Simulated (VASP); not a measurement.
Runs of VASP 6.6.1 on BAs. The structure is cubic, space group F-43m (No. 216). Conventional cell: a = 4.777 Å, b = 4.777 Å, c = 4.777 Å, α = 90.00°, β = 90.00°, γ = 90.00°. B (site symmetry -43m) has 4 As at 2.07 Å within 2.7 Å. As (site symmetry -43m) has 4 B at 2.07 Å within 2.7 Å. 

```tsv
level	k mesh	cutoff (eV)	grid for exact exchange (PRECFOCK)	share of exact exchange	screening parameter	gap on the mesh (eV)	pressure (GPa)
PBE	8 × 8 × 8	500	-	-	-	1.19	3.4
PBE-based global hybrid with 40 % exact exchange	4 × 4 × 4	420	Normal	0.4	-	3.80	-2.6
HSE06	4 × 4 × 4	420	Normal	0.25	0.2079 1/Å	(a)	(c)
PBE-based global hybrid with 30 % exact exchange	4 × 4 × 4	420	Normal	0.3	-	(b)	-1.0
```

Alike in all rows: task single point; potentials or basis VASP PAW PBE potentials, release 64 (B, As); no spin polarisation; cell as given; smearing gaussian 0.05 eV.

Estimate the missing entries.

(a) 2.11; (b) 3.18; (c) 0.0.

Caveats: some runs use coarse meshes; the PAW data sets were made with another functional, which shifts forces and pressure a little (at least some runs); the cell stands under pressure (at least some runs).

A k mesh can miss the band edges, and the runs leave out spin-orbit coupling on As.

Time and hardware: 4 timed runs behind this (inputs of 2 atoms) needed 13 s to 1.7 min of wall time each, on one MPI rank of Intel Xeon 8481C. Of these: PBE single point, 13 s; HSE06 single point, 72 s. Launch command: `mpirun -np 1 vasp_std > vasp.out`. Each time covers all that its run computed. The hosts were shared with other jobs.
